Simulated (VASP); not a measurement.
Set up this calculation in VASP 6.6.1, as the native input.

| Property | Result |
| --- | --- |
| Task | relaxation of cell and atoms |
| Functional | PBE |
| Potentials or basis | VASP PAW PBE potentials, release 64 (Tl_d) |
| Cutoff | 600 eV |
| k mesh | 7 × 7 × 4 |
| Occupations | fermi-dirac, width 0.1 eV |
| Spin | no spin polarisation |
| Target pressure | 10 GPa |
| Dipole correction | no |
| Further INCAR settings | ALGO = Normal; EDIFF = 1e-06; IBRION = 2; EDIFFG = -0.02; NSW = 80; ISIF = 3 |

The structure of Tl lies in POSCAR:

```
Tl
1.0
    3.4300000000      0.0000000000      0.0000000000
   -1.7150000000      2.9704671350      0.0000000000
    0.0000000000      0.0000000000      5.6011900000
Tl
2
Direct
    0.3333333333      0.6666666667      0.2500000000
    0.6666666667      0.3333333333      0.7500000000
```

These files were run (other wordings do the same):

INCAR

```
SYSTEM = Tl
ALGO = Normal
EDIFF = 1E-6
EDIFFG = -0.02
ENCUT = 600
GGA = PE
IBRION = 2
ISIF = 3
ISMEAR = -1
LASPH = .True.
LCHARG = .False.
LREAL = .False.
LWAVE = .False.
NELM = 80
NSW = 80
PREC = Accurate
PSTRESS = 100.0
SIGMA = 0.1
```

KPOINTS

```
k-points
0
Gamma
  7 7 4
  0 0 0
```

Potentials or basis: VASP PAW PBE potentials, release 64 (Tl_d).

Run with:

```sh
$ cat potpaw_PBE.64/Tl_d/POTCAR > POTCAR
$ mpirun -np 1 vasp_std > vasp.out
```

Results of the run:

| Property | Result |
| --- | --- |
| Relaxed volume | 25.36 Å³/atom |
| Relaxed cell | a = 3.291 Å, b = 3.291 Å, c = 5.408 Å, α = 90.00°, β = 90.00°, γ = 120.00° |
| Space group after relaxing (to 0.1 Å) | P6_3/mmc (No. 194) |
| Energy change on relaxing (the run minimises the enthalpy) | +124.7 meV/atom |
| Ionic steps | 7 |
| Pressure after relaxing | 10.0 GPa |
| Band gap on the k mesh | zero (bands 13 and 14 overlap by 5.87 eV) |

Caveat: the cell is relaxed towards a set pressure, so the run minimises the enthalpy, not the energy; spin-orbit coupling is left out, which moves the levels of the heavy elements.

It took 50 s on 1 thread of AMD EPYC 9R45 96-Core Processor (Zen 5) (shared host), peak memory 0.17 GiB.
